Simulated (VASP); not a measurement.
# PbSe (Cmcm) in VASP: further runs

The runs below take PbSe through single point, with LDA.

Everything below comes from runs of VASP 6.6.1. Logs are shortened: lines on timing, memory, paths and dates and some standing lists are left out, and cuts for length are marked.

## (1) The cell of the first run

It takes space group Cmcm (No. 63, orthorhombic). Conventional cell: a = 4.224 Å, b = 12.513 Å, c = 4.450 Å, α = 90.00°, β = 90.00°, γ = 90.00°. Pb (site symmetry m2m) has 5 Se at 2.87 to 3.07 Å within 3.8 Å. Se (site symmetry m2m) has 5 Pb at 2.87 to 3.07 Å within 3.8 Å.

## (2) Single point, LDA (strain -0.0200 x Voigt [1, -1, 0, 0, 0, 0])

The input, INCAR:

```
SYSTEM = PbSe
ALGO = Normal
EDIFF = 1E-6
ENCUT = 520
ISIF = 2
ISMEAR = 0
LASPH = .TRUE.
LCHARG = .FALSE.
LREAL = .FALSE.
LWAVE = .FALSE.
NBANDS = 28
NELM = 100
PREC = Accurate
SIGMA = 0.05
```

The input, KPOINTS:

```
k-points
0
G
  8 8 6
  0 0 0
```

The input, POSCAR:

```
PbSe
1.0
    2.1117790582     -6.2566262970      0.0000000000
    2.1117790582      6.2566262970      0.0000000000
    0.0000000000      0.0000000000      4.4504935700
Pb Se
2 2
Direct
    0.6317607300      0.3682392700      0.7500000000
    0.3682392700      0.6317607300      0.2500000000
    0.8612899600      0.1387100400      0.7500000000
    0.1387100400      0.8612899600      0.2500000000
```

Potentials or basis: VASP PAW LDA potentials, release 64 (Pb_d, Se).

Run with:

```
$ cat potpaw_LDA.64/Pb_d/POTCAR potpaw_LDA.64/Se/POTCAR > POTCAR
$ mpirun -np 1 vasp_std > vasp.out
```

OUTCAR:

```text
SYSTEM = PbSe
   EDIFF = 1E-6
   ENCUT = 520
   ISIF = 2
   ISMEAR = 0
   LASPH = .TRUE.
   LREAL = .FALSE.
   NELM = 100
   PREC = Accurate

 ion  position               nearest neighbor table
   1  0.632  0.368  0.750-   3 2.87   4 3.07   4 3.07   4 3.07   4 3.07   2 3.98   2 3.98
   2  0.368  0.632  0.250-   4 2.87   3 3.07   3 3.07   3 3.07   3 3.07   1 3.98   1 3.98
   3  0.861  0.139  0.750-   1 2.87   2 3.07   2 3.07   2 3.07   2 3.07
   4  0.139  0.861  0.250-   2 2.87   1 3.07   1 3.07   1 3.07   1 3.07

  LATTYP: Found a base centered orthorhombic cell.
 ALAT       =     4.2235581164
 B/A-ratio  =     2.9627276929
 C/A-ratio  =     1.0537308704

  Lattice vectors:

 A1 = (   2.1117790582,  -6.2566262970,   0.0000000000)
 A2 = (   2.1117790582,   6.2566262970,   0.0000000000)
 A3 = (   0.0000000000,   0.0000000000,   4.4504935700)

Analysis of symmetry for initial positions (statically):
=====================================================================
 Subroutine PRICEL returns:
 Original cell was already a primitive cell.

 Routine SETGRP: Setting up the symmetry group for a
 base centered orthorhombic supercell.

 Subroutine GETGRP returns: Found  8 space group operations
 (whereof  4 operations were pure point group operations)
 out of a pool of  8 trial point group operations.

The static configuration has the point symmetry C_2h.
 The point group associated with its full space group is D_2h.

Analysis of symmetry for dynamics (positions and initial velocities):
=====================================================================
 Subroutine PRICEL returns:
 Original cell was already a primitive cell.

 Routine SETGRP: Setting up the symmetry group for a
 base centered orthorhombic supercell.

 Subroutine GETGRP returns: Found  8 space group operations
 (whereof  4 operations were pure point group operations)
 out of a pool of  8 trial point group operations.

The dynamic configuration has the point symmetry C_2h.
 The point group associated with its full space group is D_2h.

 Subroutine INISYM returns: Found  8 space group operations
 (whereof  4 operations are pure point group operations),
 and found     1 'primitive' translations

----------------------------------------------------------------------------------------

                                     Primitive cell

  volume of cell :     117.6053
[... 86 lines left out ...]
   ICHARG =      2    charge: 1-file 2-atom 10-const
   ISPIN  =      1    spin polarized calculation?
   LNONCOLLINEAR =      F non collinear calculations
   LSORBIT =      F    spin-orbit coupling
   LASPH  =      T    aspherical Exc in radial PAW
   ENCUT  =  520.0 eV  38.22 Ry    6.18 a.u.  12.28 12.28  8.27*2*pi/ulx,y,z
   NELM   =    100;   NELMIN=  2; NELMDL= -5     # of ELM steps
   EDIFF  = 0.1E-05   stopping-criterion for ELM
   LREAL  =      F    real-space projection
   EDIFFG = 0.1E-04   stopping-criterion for IOM
   NSW    =      0    number of steps for IOM
   IBRION =     -1    ionic relax: 0-MD 1-quasi-New 2-CG
   NFREE  =      0    steps in history (QN), initial steepest desc. (CG)
   ISIF   =      2    stress and relaxation
   ISYM   =      2    0-nonsym 1-usesym 2-fastsym
   POTIM  = 0.5000    time-step for ionic-motion
   TEBEG  =    0.0;   TEEND  =   0.0 temperature during run
   PSTRESS=    0.0 pullay stress
   NELECT =      40.0000    total number of electrons
   NUPDOWN=      -1.0000    fix difference up-down
   EMIN   =  10.00;   EMAX   =-10.00  energy-range for DOS
   EFERMI =   0.00;   METHOD = LEGACY
   ISMEAR =     0;   SIGMA  =   0.05  broadening in eV -4-tet -1-fermi 0-gaus
   EFERMI_NEDOS =   21; number of points for ismear=-14 and -15
   IALGO  =     38    algorithm
   IMIX   =      4    mixing-type and parameters
     AMIX     =   0.40;   BMIX     =  1.00
     AMIX_MAG =   1.60;   BMIX_MAG =  1.00
  volume/ion in A,a.u.               =      29.40       198.41
  Fermi-wavevector in a.u.,A,eV,Ry     =   1.142753  2.159491 17.767650  1.305885
  Thomas-Fermi vector in A             =   2.279450
   LORBIT       =      0    0 simple, 1 ext, 2 COOP (PROOUT), +10 PAW based schemes
   GGA     = CA    functional components
   LHFCALC =     F    Hartree Fock is set to
   AEXX    =    0.0000 exact exchange contribution
   IVDW    =     0    specifies the selected vdW correction
   LEPSILON=     F    determine dielectric tensor
   LRPA    =     F    only Hartree local field effects (RPA)
 non-spin polarized calculation
 Gauss-broadening in eV      SIGMA  =   0.05
  energy-cutoff  :      520.00
  volume of cell :      117.61
 maximum number of plane-waves:      3188
 NGX is ok and might be reduce to    50

 number of electron      39.9999994 magnetization

 Free energy of the ion-electron system (eV)
  ---------------------------------------------------
  ext. energy  EPLUGINS =         0.00000000
  ---------------------------------------------------
  free energy    TOTEN  =       -18.62450569 eV

  energy without entropy =      -18.62450569  energy(sigma->0) =      -18.62450569

 E-fermi :   4.5223     XC(G=0):  -9.7389

 val. band max:        4.2453349966   @ k =   0.0000   0.0000   0.5000
 cond. band min:       4.9426687260   @ k =   0.3750   0.3750   0.0000
 fundamental gap:      0.6973337294
 Fermi energy:         4.5222966543

 k-point     1 :       0.0000    0.0000    0.0000
  band No.  band energies     occupation
      1     -12.3036      2.00000
      2     -12.2213      2.00000
      3     -12.2066      2.00000
      4     -12.2031      2.00000
      5     -12.1822      2.00000
      6     -12.1798      2.00000
[... 733 lines left out ...]
     27      11.1061      0.00000
     28      11.6250      0.00000

 [... further k-points ...]
[... 5 lines left out ...]
  --------------------------------------------------------------------------------------
  -------------------------------------------------------------------------------------
  Total       -1.4218417     -3.1224766     -2.0851933      0.0000000      0.0000000      0.0000000
  in kB      -19.3702382    -42.5385715    -28.4073046      0.0000000      0.0000000      0.0000000
  external PRESSURE =     -30.1053715 kB  Pullay stress =       0.0000000 kB

 VOLUME and BASIS-vectors are now :
 -----------------------------------------------------------------------------
  energy-cutoff  :      520.00
  volume of cell :      117.61
      direct lattice vectors                 reciprocal lattice vectors
     2.111779058 -6.256626297  0.000000000     0.236767193 -0.079915273  0.000000000
     2.111779058  6.256626297  0.000000000     0.236767193  0.079915273  0.000000000
     0.000000000  0.000000000  4.450493570     0.000000000  0.000000000  0.224694179

 POSITION                                       TOTAL-FORCE (eV/Angst)
 -----------------------------------------------------------------------------------
      2.11178     -1.64876      3.33787         0.000000     -0.209180      0.000000
      2.11178      1.64876      1.11262         0.000000      0.209180      0.000000
      2.11178     -4.52091      3.33787         0.000000      0.143088     -0.000000
      2.11178      4.52091      1.11262         0.000000     -0.143088     -0.000000
 -----------------------------------------------------------------------------------
    total drift:                               -0.000000     -0.000000     -0.000000

  FREE ENERGIE OF THE ION-ELECTRON SYSTEM (eV)
  ---------------------------------------------------
  free  energy   TOTEN  =       -18.6245056884 eV

  energy  without entropy=      -18.6245056884  energy(sigma->0) =      -18.62450569
```

OSZICAR:

```text
N       E                     dE             d eps       ncg     rms          rms(c)
DAV:   1     0.409275376846E+03    0.40928E+03   -0.18642E+04  4704   0.148E+03
DAV:   2     0.255522487353E+02   -0.38372E+03   -0.37257E+03  4756   0.393E+02
DAV:   3    -0.173394036967E+02   -0.42892E+02   -0.41736E+02  6120   0.149E+02
DAV:   4    -0.192026479599E+02   -0.18632E+01   -0.18564E+01  5532   0.330E+01
DAV:   5    -0.192674249404E+02   -0.64777E-01   -0.64770E-01  6008   0.662E+00    0.399E+00
DAV:   6    -0.186461854514E+02    0.62124E+00   -0.14260E+00  6536   0.748E+00    0.217E+00
DAV:   7    -0.186304932580E+02    0.15692E-01   -0.27366E-01  5380   0.214E+00    0.124E+00
DAV:   8    -0.186268529147E+02    0.36403E-02   -0.40872E-02  6196   0.155E+00    0.292E-01
DAV:   9    -0.186244291181E+02    0.24238E-02   -0.10652E-02  6532   0.762E-01    0.655E-02
DAV:  10    -0.186245024010E+02   -0.73283E-04   -0.71274E-04  5052   0.129E-01    0.246E-02
DAV:  11    -0.186245061483E+02   -0.37473E-05   -0.34648E-05  6956   0.395E-02    0.767E-03
DAV:  12    -0.186245056884E+02    0.45994E-06   -0.35829E-06  4212   0.104E-02
   1 F= -.18624506E+02 E0= -.18624506E+02  d E =-.694391E-17
```

It took 5.5 min on 1 thread of Oxide Virtual Turin-like, shared host; peak memory 0.35 GiB.

Results:

- Free energy: -18.6245 eV
- Pressure: -3.0 GPa
- Largest force: 0.209 eV/Å
- Band gap on the k mesh: 0.70 eV (least direct gap 1.05 eV)

Forces on the atoms (eV/Å):
```
Pb   0.000 -0.209  0.000
Pb   0.000  0.209  0.000
Se   0.000  0.143  0.000
Se   0.000 -0.143  0.000
```

Stress tensor (GPa, compression positive):
```
-1.94  0.00  0.00
 0.00 -4.25  0.00
 0.00  0.00 -2.84
```

Caveat: the cell differs from its parent crystal (strain -0.0200 x Voigt [1, -1, 0, 0, 0, 0]); the cell stands under tension; spin-orbit coupling is left out, which moves the levels of the heavy elements. A k mesh can miss the band edges.

## (3) Single point, LDA (strain +0.0150 x Voigt [1, -1, 0, 0, 0, 0])

The input, INCAR:

```
SYSTEM = PbSe
  PREC = Accurate
  ENCUT = 520
  EDIFF = 1E-7
  ISMEAR = 0
  SIGMA = 0.05
  LREAL = .FALSE.
  LASPH = .TRUE.
  NELM = 60
  ALGO = Normal
  ISIF = 2
  LWAVE = .FALSE.
  LCHARG = .FALSE.
  NBANDS = 28
```

The input, KPOINTS:

```
regular mesh
0
G
  8 8 6
  0 0 0
```

Changes to POSCAR since step 2:

```diff
@@ -2,4 +2,4 @@
 1.0
-    2.1117790582     -6.2566262970      0.0000000000
-    2.1117790582      6.2566262970      0.0000000000
+    2.1871997388     -6.0419381398      0.0000000000
+    2.1871997388      6.0419381398      0.0000000000
     0.0000000000      0.0000000000      4.4504935700
```

Potentials or basis: VASP PAW LDA potentials, release 64 (Pb_d, Se).

Run with:

```
$ cat potpaw_LDA.64/Pb_d/POTCAR potpaw_LDA.64/Se/POTCAR > POTCAR
$ mpirun -np 1 vasp_std > vasp.out
```

Wall time 5.9 min (1 thread of Oxide Virtual Turin-like, shared host); peak memory 0.35 GiB.

The run converged. Its results:

* Free energy: -18.6212 eV
* Pressure: -3.1 GPa
* Largest force: 0.114 eV/Å
* Band gap on the k mesh: 1.07 eV (least direct gap 1.09 eV)

Forces in eV/Å, atoms in the order of the input:
```
Pb   0.000  0.055  0.000
Pb   0.000 -0.055  0.000
Se   0.000 -0.114  0.000
Se   0.000  0.114  0.000
```

Stress tensor (GPa, compression positive):
```
-4.15  0.00  0.00
 0.00 -1.49  0.00
 0.00  0.00 -3.80
```

Levels at points of the mesh, in eV from the valence-band top:
```
           k point  band 18  band 19  band 20  band 21  band 22  band 23
(0.00, 0.00, 0.00)    -1.58    -1.14    -0.39     4.39     4.41     4.43
(0.50, 0.00, 0.00)    -0.89    -0.51    -0.29     1.51     1.63     1.79
(0.50, 0.50, 0.00)    -1.57    -1.07    -0.53     1.10     4.00     4.44
(0.00, 0.00, 0.50)    -0.92    -0.14    -0.14     1.37     1.37     2.17
(0.50, 0.00, 0.50)    -2.99    -1.22    -1.22     3.18     3.18     5.22
(0.50, 0.50, 0.50)    -0.90    -0.55    -0.55     1.25     1.25     2.69
```

Caveat: the cell differs from its parent crystal (strain +0.0150 x Voigt [1, -1, 0, 0, 0, 0]); the cell stands under tension; spin-orbit coupling is left out, which moves the levels of the heavy elements. A k mesh can miss the band edges.
